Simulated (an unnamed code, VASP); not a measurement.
## TeSe3: VASP beside the unnamed code

```xyz
4
Lattice="-1.9403 1.9403 8.5686 1.9403 -1.9403 8.5686 1.9403 1.9403 -8.5686" Properties=species:S:1:pos:R:3 pbc="T T T"
Te    0.0000    0.0000    0.0000
Se    0.0000    0.0000    8.5686
Se    1.9403    0.0000    4.2843
Se    0.0000    1.9403    4.2843
```

Alike in both runs: functional PBE; k mesh 16 × 16 × 16; occupations gaussian, width 0.1 eV; no spin polarisation.

The unnamed code relaxed the structure, and its values are those at the end. VASP's run is a single point on that final structure, the one shown.

|  | VASP | unnamed code |
| --- | --- | --- |
| version | VASP 6.6.1 | unnamed code |
| potentials or method | VASP PAW PBE potentials, release 64 (Te, Se) | scalar-relativistic, plane waves, PAW |
| plane-wave cutoff (eV) | 520 | 420 |
| valence electrons in the cell | 24 | 64 |

|  | VASP | unnamed code | unnamed code less VASP |
| --- | --- | --- | --- |
| gap on the k mesh at the Fermi level (eV) | none | none | - |
| pressure (GPa) | 0.0 | 0.0 | +0.01 |

A gap of «none» marks a metal or a gap that the smearing closes. With one functional, cell and mesh, what is left measures potentials, basis and numerics. VASP's potentials hold 24 valence electrons a cell and the unnamed code's 64, so a difference there can come from the potentials and not from the codes.

Spin-orbit coupling is off throughout.

Time and hardware:

|  | VASP | unnamed code |
| --- | --- | --- |
| wall time | not given | 11 min |
| run on | 1 core | 1 thread |
| processor | AMD EPYC 9R45 (Zen 5) | Intel Xeon Platinum 8259CL (Skylake/Cascade Lake) |
| launch command | `mpirun -np 1 vasp_std > vasp.out` | `dft run input.yaml --threads 1 --pin off --max-ram 2560MiB --backend cpu --events-out ev --progress --plain --runs-dir out` |

Each time is that of a single run on a shared host, so it is rough. The unnamed code's time covers its whole relaxation, of 6 steps. The unnamed code was a development build.
